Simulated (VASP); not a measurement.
# MnRu (P-6m2) in VASP: a series of runs

MnRu is run at these levels: LDA; tasks: vibrations by perturbation theory.

Everything below comes from runs of VASP 6.6.1. Logs are shortened: lines on timing, memory, paths and dates and some standing lists are left out, and cuts for length are marked.

### Step 1. The cell of the first run

Symmetry: P-6m2, No. 187, hexagonal system. Conventional cell: a = 2.567 Å, b = 2.567 Å, c = 3.981 Å, α = 90.00°, β = 90.00°, γ = 120.00°. Within 3.3 Å of Mn (site symmetry -6m2) lie 6 Ru at 2.48 Å and 6 Mn at 2.57 Å. Within 3.3 Å of Ru (site symmetry -6m2) lie 6 Mn at 2.48 Å and 6 Ru at 2.57 Å.

### Step 2. Vibrations by perturbation theory, LDA (11.36 Å³/atom)

INCAR

```
ALGO = Normal ; EDIFF = 1E-8
ENCUT = 500 ; GGA_COMPAT = False
IBRION = 8 ; ISIF = 2
ISMEAR = -1 ; LASPH = True
LCHARG = True ; LREAL = False
LWAVE = False ; NBANDS = 20
NELM = 120 ; NSW = 1
PREC = Accurate ; SIGMA = 0.05
```

KPOINTS

```
k-points
0
Gamma
  12 12 8
```

POSCAR

```
MnRu
1.0
    2.5669488609      0.0000000000      0.0000000000
   -1.2834744304      2.2230429238      0.0000000000
    0.0000000000      0.0000000000      3.9813684223
Mn Ru
1 1
Direct
    0.6666666667      0.3333333333      0.5000000000
    0.3333333333      0.6666666667      0.0000000000
```

Potentials or basis: VASP PAW LDA potentials, release 64 (Mn_pv, Ru_pv).

Command:

```
$ cat potpaw_LDA.64/Mn_pv/POTCAR potpaw_LDA.64/Ru_pv/POTCAR > POTCAR
$ mpirun -np 1 vasp_std > vasp.out
```

OUTCAR:

```text
EDIFF = 1E-8
   ENCUT = 500
   IBRION = 8
   ISIF = 2
   ISMEAR = -1
   LASPH = True
   LREAL = False
   NELM = 120
   NSW = 1
   PREC = Accurate

 ion  position               nearest neighbor table
   1  0.667  0.333  0.500-   2 2.48   2 2.48   2 2.48   2 2.48   2 2.48   2 2.48
   2  0.333  0.667  0.000-   1 2.48   1 2.48   1 2.48   1 2.48   1 2.48   1 2.48

  LATTYP: Found a hexagonal cell.
 ALAT       =     2.5669488609
 C/A-ratio  =     1.5510119749

  Lattice vectors:

 A1 = (   2.5669488609,   0.0000000000,   0.0000000000)
 A2 = (  -1.2834744304,   2.2230429238,   0.0000000000)
 A3 = (   0.0000000000,   0.0000000000,   3.9813684223)

Analysis of symmetry for initial positions (statically):
=====================================================================
 Subroutine PRICEL returns:
 Original cell was already a primitive cell.

 Routine SETGRP: Setting up the symmetry group for a
 hexagonal supercell.

 Subroutine GETGRP returns: Found 12 space group operations
 (whereof 12 operations were pure point group operations)
 out of a pool of 24 trial point group operations.

The static configuration has the point symmetry D_3h.

Analysis of symmetry for dynamics (positions and initial velocities):
=====================================================================
 Subroutine PRICEL returns:
 Original cell was already a primitive cell.

 Routine SETGRP: Setting up the symmetry group for a
 hexagonal supercell.

 Subroutine GETGRP returns: Found 12 space group operations
 (whereof 12 operations were pure point group operations)
 out of a pool of 24 trial point group operations.

The dynamic configuration has the point symmetry D_3h.

 Subroutine INISYM returns: Found 12 space group operations
 (whereof 12 operations are pure point group operations),
 and found     1 'primitive' translations

----------------------------------------------------------------------------------------

                                     Primitive cell

  volume of cell :      22.7194

  direct lattice vectors                    reciprocal lattice vectors
     2.566948861  0.000000000  0.000000000     0.389567558  0.224916935  0.000000000
    -1.283474430  2.223042924  0.000000000     0.000000000  0.449833869  0.000000000
     0.000000000  0.000000000  3.981368422     0.000000000  0.000000000  0.251169923

  length of vectors
     2.566948861  2.566948861  3.981368422     0.449833869  0.449833869  0.251169923

  position of ions in fractional coordinates (direct lattice)
     0.666666667  0.333333333  0.500000000
     0.333333333  0.666666667  0.000000000

  ion indices of the primitive-cell ions
   primitive index   ion index
                 1           1
                 2           2

----------------------------------------------------------------------------------------

 KPOINTS: k-points

Automatic generation of k-mesh.
 Grid dimensions read from file:
 generate k-points for:   12   12    8

 Generating k-lattice:

  Cartesian coordinates                     Fractional coordinates (reciprocal lattice)
     0.032463963  0.018743078  0.000000000     0.083333333  0.000000000  0.000000000
     0.000000000  0.037486156  0.000000000     0.000000000  0.083333333  0.000000000
     0.000000000  0.000000000  0.031396240     0.000000000  0.000000000  0.125000000

  Length of vectors
     0.037486156  0.037486156  0.031396240

  Shift w.r.t. Gamma in fractional coordinates (k-lattice)
     0.000000000  0.000000000  0.000000000

 Subroutine IBZKPT returns following result:
[... 72 lines left out ...]
  Thomas-Fermi vector in A             =   2.807926
   LORBIT       =      0    0 simple, 1 ext, 2 COOP (PROOUT), +10 PAW based schemes
   GGA     = CA    functional components
   LHFCALC =     F    Hartree Fock is set to
   AEXX    =    0.0000 exact exchange contribution
   IVDW    =     0    specifies the selected vdW correction
   LEPSILON=     F    determine dielectric tensor
   LRPA    =     F    only Hartree local field effects (RPA)
 non-spin polarized calculation
  energy-cutoff  :      500.00
  volume of cell :       22.72
 maximum number of plane-waves:       591
 NGX is ok and might be reduce to    20
   NGX =  9   NGY =  9   NGZ = 15

--------------------------------------- Ionic step        1  -------------------------------------------

 number of electron      27.0000000 magnetization

 Free energy of the ion-electron system (eV)
  ---------------------------------------------------
  ext. energy  EPLUGINS =         0.00000000
  ---------------------------------------------------
  free energy    TOTEN  =       -20.76473012 eV

  energy without entropy =      -20.74895661  energy(sigma->0) =      -20.75684336

 E-fermi :  12.7508     XC(G=0): -14.7856

 val. band max:       12.7493782752   @ k =   0.0833   0.0000   0.1250
 cond. band min:      12.7704180575   @ k =   0.0833   0.0000   0.2500
 fundamental gap:      0.0210397823
 Fermi energy:        12.7507623776

 k-point     1 :       0.0000    0.0000    0.0000
  band No.  band energies     occupation
      1     -34.9655      2.00000
      2     -34.5596      2.00000
      3     -34.5596      2.00000
      4     -30.0577      2.00000
      5     -29.4906      2.00000
      6     -29.4906      2.00000
[... 541 lines left out ...]
     19      22.7651      0.00000
     20      24.3555      0.00000

 [... further k-points ...]

------------------------ aborting loop because EDIFF is reached ----------------------------------------

  FORCE on cell =-STRESS in cart. coord.  units (eV):
  Direction    XX          YY          ZZ          XY          YZ          ZX
  --------------------------------------------------------------------------------------
  -------------------------------------------------------------------------------------
  Total        1.7268689      1.7268689      1.7228766      0.0000000      0.0000000     -0.0000000
  in kB      121.7790317    121.7790317    121.4974950      0.0000000      0.0000000     -0.0000000
  external PRESSURE =     121.6851862 kB  Pullay stress =       0.0000000 kB

 VOLUME and BASIS-vectors are now :
 -----------------------------------------------------------------------------
  energy-cutoff  :      500.00
  volume of cell :       22.72
      direct lattice vectors                 reciprocal lattice vectors
     2.566948861  0.000000000  0.000000000     0.389567558  0.224916935  0.000000000
    -1.283474430  2.223042924  0.000000000     0.000000000  0.449833869  0.000000000
     0.000000000  0.000000000  3.981368422     0.000000000  0.000000000  0.251169923

 POSITION                                       TOTAL-FORCE (eV/Angst)
 -----------------------------------------------------------------------------------
      1.28347      0.74101      1.99068         0.000000     -0.000000      0.000000
     -0.00000      1.48203      0.00000        -0.000000      0.000000      0.000000
 -----------------------------------------------------------------------------------
    total drift:                               -0.000000      0.000000      0.000000

  FREE ENERGIE OF THE ION-ELECTRON SYSTEM (eV)
  ---------------------------------------------------
  free  energy   TOTEN  =       -20.7647301212 eV

  energy  without entropy=      -20.7489566068  energy(sigma->0) =      -20.75684336

[... ionic steps 2 to 3 ...]

--------------------------------------- Ionic step        4  -------------------------------------------

------------------------ aborting loop because EDIFF is reached ----------------------------------------
[... 11 lines left out ...]
[... ionic steps 8 to 8 ...]

--------------------------------------- Ionic step        9  -------------------------------------------

 Free energy of the ion-electron system (eV)
  ---------------------------------------------------
  ---------------------------------------------------
  free energy    TOTEN  =        -0.73440243 eV

  energy without entropy =       -0.73440242

------------------------ aborting loop because EDIFF is reached ----------------------------------------

 INTERNAL STRAIN TENSOR  FOR ION    2  DIRECTION 3   (eV/Angst):
 -----------------------------------------------------------------------------
    -0.05196 -0.00000  0.00000
    -0.00000 -0.05196  0.00000
     0.00000  0.00000  0.10684

 INTERNAL STRAIN TENSOR FOR ION    2 for displacements in x,y,z  (eV/Angst):
          X           Y           Z          XY          YZ          ZX
  --------------------------------------------------------------------------------
  x    -0.00000     0.00000    -0.00000    -3.88279     0.00000     0.00000
  y    -3.88279     3.88279    -0.00000     0.00000     0.00000     0.00000
  z     0.00000     0.00000     0.00000     0.00000    -0.00000    -0.00000

 SECOND DERIVATIVES (NOT SYMMETRIZED)
 ------------------------------------
               1X          1Y          1Z          2X          2Y          2Z
  1X    -5.547881   -0.000000    0.000000    5.547881    0.000000    0.000000
  1Y    -0.000000   -5.547881    0.000000    0.000000    5.547881    0.000000
  1Z    -0.000000    0.000000  -11.056862    0.000000   -0.000000   11.056862
  2X     5.589433    0.000000    0.000000   -5.589433   -0.000000    0.000000
  2Y     0.000000    5.589433    0.000000   -0.000000   -5.589433    0.000000
  2Z     0.000000    0.000000   11.033891    0.000000   -0.000000  -11.033891

 Eigenvectors and eigenvalues of the dynamical matrix
 ----------------------------------------------------

   1 f  =    8.710311 THz    54.728500 2PiTHz  290.544709 cm-1    36.022937 meV
             X         Y         Z           dx          dy          dz
      1.283474  0.741014  1.990684    -0.000000   -0.000000    0.805187
     -0.000000  1.482029  0.000000     0.000000    0.000000   -0.593021
[... 21 lines left out ...]
   6 f/i=    0.011026 THz     0.069277 2PiTHz    0.367778 cm-1     0.045599 meV
             X         Y         Z           dx          dy          dz
      1.283474  0.741014  1.990684     0.076324   -0.589939    0.000000
     -0.000000  1.482029  0.000000     0.103137   -0.797188    0.000000

--------------------------------------------------------------------------------------------------------

 ELASTIC MODULI CONTR FROM IONIC RELAXATION (kBar)
 Direction    XX          YY          ZZ          XY          YZ          ZX
 --------------------------------------------------------------------------------
 XX        -193.8545    193.8545      0.0000     -0.0000     -0.0000     -0.0000
 YY         193.8545   -193.8545     -0.0000     -0.0000      0.0000      0.0000
 ZZ           0.0000     -0.0000     -0.0000      0.0000      0.0000      0.0000
 XY          -0.0000     -0.0000      0.0000   -193.8545      0.0000      0.0000
 YZ          -0.0000      0.0000      0.0000      0.0000     -0.0000     -0.0000
 ZX          -0.0000      0.0000      0.0000      0.0000     -0.0000     -0.0000
 --------------------------------------------------------------------------------
```

Wall time 8.9 min (1 thread of AMD EPYC 9R45 (Zen 5), shared host); peak memory 0.39 GiB.

What came out:

- Highest phonon frequency at Γ: 291 cm⁻¹

Phonon frequencies in cm⁻¹ (negative: imaginary):
```csv
q point,frequencies
"(0.000, 0.000, 0.000)",0 0 0 206 206 291
```

Caveat: the cell stands under pressure or tension, which shifts response properties; the run has no spin polarisation. Spin polarisation is off, so any magnetic state and its effect on volume and gap are missing.

(Continued in part 2 of 2.)
